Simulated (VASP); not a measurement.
# Yb (P6_3/mmc) in VASP: a series of runs, part 2 of 2

VASP 6.6.1. Earlier steps stand in the parts before.

### 3 Single point, PBEsol, collinear spin, ferromagnetic start (42.46 Å³/atom)

This run uses another cell than the first one, of 42.46 Å³/atom.

INCAR

```
ALGO     = Normal         # electronic algorithm
EDIFF    = 1E-6           # SCF threshold, eV
ENCUT    = 520            # plane-wave cutoff, eV
GGA      = PS             # functional
ISIF     = 2              # what is computed and relaxed
ISMEAR   = -1             # smearing method
ISPIN    = 2              # spin polarisation
LASPH    = True           # aspherical terms in the spheres
LCHARG   = False          # write CHGCAR
LMAXMIX  = 6              # l up to which the mixer works
LORBIT   = 11             # projections on sites
LREAL    = False          # projectors in reciprocal space
LWAVE    = False          # write WAVECAR
MAGMOM   = 1 1            # initial moments
NBANDS   = 35             # bands
NELM     = 150            # most SCF steps
PREC     = Accurate       # precision mode
SIGMA    = 0.05           # smearing width, eV
```

KPOINTS

```
k-points
0
Gamma
  8 8 4
```

POSCAR

```
Yb
1.0
    3.9055954508      0.0000000000      0.0000000000
   -1.9527977254      3.3823448773      0.0000000000
    0.0000000000      0.0000000000      6.4281919610
Yb
2
Direct
    0.6666666667      0.3333333333      0.7500000000
    0.3333333333      0.6666666667      0.2500000000
```

Potentials or basis: VASP PAW PBE potentials, release 64 (Yb).

On the command line:

```sh
$ cat potpaw_PBE.64/Yb/POTCAR > POTCAR
$ mpirun -np 1 vasp_std > vasp.out
```

It took 20 min on 1 thread of Intel Xeon Platinum 8259CL at 2.50GHz (Skylake/Cascade Lake), shared host; peak memory 0.32 GiB.

The run converged. Its results:

| Quantity | Value |
| --- | --- |
| Free energy | -7.5581 eV |
| Pressure | -5.1 GPa |
| Band gap on the k mesh | zero (filled and empty bands overlap) |
| Net moment | 0.00 μB per cell |
| Valence electrons inside the program's atomic spheres | Yb 22.04 |

Levels at points of the mesh, in eV from the Fermi level:
Spin up:
```tsv
k point	band 21	band 22	band 23	band 24	band 25	band 26	band 27	band 28
(0.00, 0.00, 0.00)	-0.30	-0.30	-0.28	-0.27	0.07	2.60	2.66	2.66
(0.50, 0.00, 0.00)	-0.30	-0.29	-0.28	-0.28	0.06	0.23	1.50	2.13
(0.00, 0.00, 0.50)	-0.29	-0.29	-0.28	-0.28	1.44	1.44	2.65	2.65
(0.50, 0.00, 0.50)	-0.30	-0.30	-0.30	-0.30	0.28	0.28	1.51	1.51
```
Spin down:
| k point | band 21 | band 22 | band 23 | band 24 | band 25 | band 26 | band 27 | band 28 |
| --- | --- | --- | --- | --- | --- | --- | --- | --- |
| (0.00, 0.00, 0.00) | -0.30 | -0.30 | -0.28 | -0.28 | 0.07 | 2.60 | 2.66 | 2.66 |
| (0.50, 0.00, 0.00) | -0.30 | -0.29 | -0.28 | -0.28 | 0.06 | 0.23 | 1.50 | 2.13 |
| (0.00, 0.00, 0.50) | -0.29 | -0.29 | -0.28 | -0.28 | 1.44 | 1.44 | 2.65 | 2.65 |
| (0.50, 0.00, 0.50) | -0.30 | -0.30 | -0.29 | -0.29 | 0.28 | 0.28 | 1.51 | 1.51 |

Caveat: the cell stands under tension; the PAW data sets were made with another functional, which shifts forces and pressure a little; spin-orbit coupling is left out, which moves the levels of the heavy elements. The state reached can hang on the start; a lower one may exist.

### 4 Single point, PBE, collinear spin, ferromagnetic start

This run uses another cell than the first one, of 35.13 Å³/atom.

INCAR

```
SYSTEM = Yb
PREC = Accurate
ENCUT = 520
EDIFF = 1E-6
ISMEAR = -1
SIGMA = 0.05
LREAL = .FALSE.
LASPH = .TRUE.
NELM = 150
ALGO = Normal
ISIF = 2
LWAVE = .FALSE.
LCHARG = .FALSE.
ISPIN = 2
MAGMOM = 1 1
LORBIT = 11
LMAXMIX = 6
GGA = PE
NBANDS = 35
```

KPOINTS

```
Automatic mesh
0
G
  6 6 3
  0 0 0
```

POSCAR

```
Yb
1.0
    3.6803462497      0.0000000000      0.0000000000
   -1.8401731248      3.1872733470      0.0000000000
    0.0000000000      0.0000000000      5.9890832828
Yb
2
Direct
    0.6666666667      0.3333333333      0.7500000000
    0.3333333333      0.6666666667      0.2500000000
```

On the command line:

```sh
$ cat potpaw_PBE.64/Yb/POTCAR > POTCAR
$ mpirun -np 1 vasp_std > vasp.out
```

Run time: 6.3 min. Hardware: 1 thread of Intel Xeon Platinum 8488C (Sapphire Rapids), shared host; peak memory 0.26 GiB.

It converged, with:

```
Free energy                                           : -7.1094 eV
Pressure                                              : -0.9 GPa
Band gap on the k mesh                                : zero (filled and empty bands overlap)
Net moment                                            : -0.03 μB per cell
Valence electrons inside the program's atomic spheres : Yb 22.10
```

Levels at points of the mesh, in eV from the Fermi level:
Spin up:
```
           k point  band 22  band 23  band 24  band 25  band 26  band 27
(0.00, 0.00, 0.00)    -0.33    -0.30    -0.30     0.47     2.87     2.87
(0.50, 0.00, 0.00)    -0.32    -0.31    -0.31    -0.08     0.21     1.81
```
Spin down:
```tsv
k point	band 22	band 23	band 24	band 25	band 26	band 27
(0.00, 0.00, 0.00)	-0.33	-0.30	-0.30	0.45	2.86	2.86
(0.50, 0.00, 0.00)	-0.32	-0.31	-0.30	-0.09	0.20	1.80
```

Caveat: spin-orbit coupling is left out, which moves the levels of the heavy elements.

### 5 Single point, PBE, non-collinear spin, typed start, spin-orbit coupling

This run uses another cell than the first one, of 33.72 Å³/atom.

INCAR

```
SYSTEM = Yb
ALGO     = Normal         ! electronic algorithm
EDIFF    = 1E-6           ! SCF threshold, eV
ENCUT    = 520            ! plane-wave cutoff, eV
GGA      = PE             ! functional
GGA_COMPAT= .False.      
ISIF     = 2              ! what is computed and relaxed
ISMEAR   = -1             ! smearing method
LASPH    = .True.         ! aspherical terms in the spheres
LCHARG   = .True.         ! write CHGCAR
LMAXMIX  = 6              ! l up to which the mixer works
LORBIT   = 11             ! projections on sites
LORBMOM  = .True.       
LREAL    = .False.        ! projectors in reciprocal space
LSORBIT  = .True.         ! spin-orbit coupling
LVHAR    = .True.       
LWAVE    = .False.        ! write WAVECAR
MAGMOM   = 0.707 0.707 0 0.707 0.707 0 ! initial moments
NBANDS   = 60             ! bands
NELM     = 150            ! most SCF steps
PREC     = Accurate       ! precision mode
SIGMA    = 0.05           ! smearing width, eV
```

KPOINTS

```
k-points
0
Gamma
  6 6 3
  0 0 0
```

POSCAR

```
Yb
1.0
    3.6298931491      0.0000000372      0.0000000000
   -1.8149465424      3.1435797990      0.0000000000
    0.0000000000      0.0000000000      5.9104711345
Yb
2
Direct
    0.6666666487      0.3333333297      0.7500000000
    0.3333333513      0.6666666703      0.2500000000
```

On the command line:

```sh
$ cat potpaw_PBE.64/Yb/POTCAR > POTCAR
$ mpirun -np 1 vasp_ncl > vasp.out
```

It took 63 min on 1 thread of Intel Xeon Platinum 8488C (Sapphire Rapids), shared host; peak memory 0.59 GiB.

It converged, with:

```
Free energy                                           : -8.9866 eV
Pressure                                              : 0.1 GPa
Net moment                                            : 0.00 μB per cell
Valence electrons inside the program's atomic spheres : Yb 22.21
```

Moments on the atoms (μB; x, y, z):
```
Yb  0.00 0.00 0.00
Yb  0.00 0.00 0.00
```

The state reached can hang on the start; a lower one may exist.

### 6 Single point, PBE, collinear spin, ferromagnetic start

This run uses another cell than the first one, of 44.12 Å³/atom.

INCAR

```
SYSTEM = Yb
PREC = Accurate
ENCUT = 690
EDIFF = 1E-6
ISMEAR = -1
SIGMA = 0.05
LREAL = .False.
LASPH = .True.
NELM = 300
ALGO = All
ISIF = 2
LWAVE = .False.
LCHARG = .False.
ISPIN = 2
MAGMOM = 1 1
LORBIT = 11
LMAXMIX = 6
GGA = PE
NBANDS = 35
GGA_COMPAT = .False.
ISEARCH = 1
KPAR = 4
```

KPOINTS

```
regular mesh
0
Gamma
  8 8 4
  0 0 0
```

POSCAR

```
Yb
1.0
    3.9559957897      0.0000000000      0.0000000000
   -1.9779978949      3.4259928511      0.0000000000
    0.0000000000      0.0000000000      6.5111455227
Yb
2
Direct
    0.6666666667      0.3333333333      0.7500000000
    0.3333333333      0.6666666667      0.2500000000
```

Potentials or basis: VASP PAW PBE potentials, release 64 (Yb).

On the command line:

```sh
$ cat potpaw_PBE.64/Yb/POTCAR > POTCAR
$ mpirun -np 4 vasp_std > vasp.out
```

It took 9.7 min on 4 MPI ranks of AMD EPYC 7R43 (Zen 3), shared host; peak memory 0.62 GiB.

The run converged. Its results:

```yaml
Free_energy: -6.9545 eV
Pressure: -2.9 GPa
Band_gap_on_the_k_mesh: zero (filled and empty bands overlap)
Net_moment: 0.00 μB per cell
Valence_electrons_inside_the_program's_atomic_spheres: Yb 22.03
```

Stress tensor (GPa, compression positive):
```
-2.98  0.00  0.00
 0.00 -2.98  0.00
 0.00  0.00 -2.73
```

Levels at points of the mesh, in eV from the Fermi level:
Spin up:
| k point | band 22 | band 23 | band 24 | band 25 | band 26 | band 27 |
| --- | --- | --- | --- | --- | --- | --- |
| (0.00, 0.00, 0.00) | -0.29 | -0.28 | -0.28 | 0.02 | 2.59 | 2.64 |
| (0.50, 0.00, 0.00) | -0.29 | -0.28 | -0.28 | 0.09 | 0.25 | 1.47 |
| (0.00, 0.00, 0.50) | -0.29 | -0.28 | -0.28 | 1.43 | 1.43 | 2.63 |
| (0.50, 0.00, 0.50) | -0.29 | -0.29 | -0.29 | 0.24 | 0.24 | 1.51 |
Spin down:
| k point | band 22 | band 23 | band 24 | band 25 | band 26 | band 27 |
| --- | --- | --- | --- | --- | --- | --- |
| (0.00, 0.00, 0.00) | -0.29 | -0.28 | -0.28 | 0.02 | 2.59 | 2.64 |
| (0.50, 0.00, 0.00) | -0.29 | -0.28 | -0.28 | 0.09 | 0.25 | 1.47 |
| (0.00, 0.00, 0.50) | -0.29 | -0.28 | -0.28 | 1.43 | 1.43 | 2.63 |
| (0.50, 0.00, 0.50) | -0.29 | -0.29 | -0.29 | 0.24 | 0.24 | 1.51 |

Caveat: spin-orbit coupling is left out, which moves the levels of the heavy elements.

### 7 Overview

| level | spin | cell | k mesh | cutoff (eV) | second try | gap on the mesh (eV) | pressure (GPa) | moment (μB) |
| --- | --- | --- | --- | --- | --- | --- | --- | --- |
| PBEsol | collinear, ferromagnetic start | a = 3.801, b = 3.801, c = 6.256 Å, angles 90.0, 90.0, 120.0°, 2 atoms | 8 × 8 × 4 | 520 | - | none | -2.5 | 0.00 |
| PBEsol | collinear, ferromagnetic start | a = 3.906, b = 3.906, c = 6.428 Å, angles 90.0, 90.0, 120.0°, 2 atoms | 8 × 8 × 4 | 520 | - | none | -5.1 | 0.00 |
| PBE | collinear, ferromagnetic start | a = 3.680, b = 3.680, c = 5.989 Å, angles 90.0, 90.0, 120.0°, 2 atoms | 6 × 6 × 3 | 520 | - | none | -0.9 | 0.03 |
| PBE | non-collinear, typed start, SOC | a = 3.630, b = 3.630, c = 5.910 Å, angles 90.0, 90.0, 120.0°, 2 atoms | 6 × 6 × 3 | 520 | - | - | 0.1 | 0.00 |
| PBE | collinear, ferromagnetic start | a = 3.956, b = 3.956, c = 6.511 Å, angles 90.0, 90.0, 120.0°, 2 atoms | 8 × 8 × 4 | 690 | not_converged | none | -2.9 | 0.00 |

Alike in all rows: task single point; potentials or basis VASP PAW PBE potentials, release 64 (Yb); smearing fermi-dirac 0.05 eV.

Caveats: spin-orbit coupling is left out, which moves the levels of the heavy elements (at least some runs); the PAW data sets were made with another functional, which shifts forces and pressure a little (at least some runs); the cell stands under tension (at least some runs).

Total energies depend on the potentials used, so only differences within one code and one set of settings carry meaning.
